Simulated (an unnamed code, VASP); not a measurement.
## One calculation of B, two programs

```
B
1.0
     4.25438   -0.79162   -0.33301
    -0.78518    4.28212    0.28704
    -0.33602    0.28853    3.22408
B
8
Direct
  0.51596 0.55324 0.60208
  0.90676 0.11527 0.05205
  0.11986 0.16376 0.60662
  0.51236 0.14705 0.81815
  0.51971 0.75584 0.04195
  0.90373 0.77529 0.38281
  0.90091 0.45371 0.74058
  0.12073 0.53585 0.25575
```

Change from the starting cell: beta-tungsten (A15) type (Pm-3n, No. 223); cell x1, atoms moved at random (sigma 0.1 Å) and cell strained at random (1.5 %), then relaxed without symmetry.

Alike in both runs: functional PBE; k mesh 6 × 6 × 6; occupations gaussian, width 0.1 eV; no spin polarisation.

The unnamed code relaxed the structure, and its values are those at the end. VASP's run is a single point on that final structure, the one shown.

```csv
,VASP,unnamed code
version,VASP 6.6.1,unnamed code
potentials or method,"VASP PAW PBE potentials, release 64 (B)","scalar-relativistic, plane waves, PAW"
plane-wave cutoff (eV),520,420
valence electrons in the cell,24,24
```

```tsv
	VASP	unnamed code	unnamed code less VASP
gap on the k mesh at the Fermi level (eV)	none	none	-
pressure (GPa)	0.0	0.0	-0.01
```

A gap of «none» marks a metal or a gap that the smearing closes.
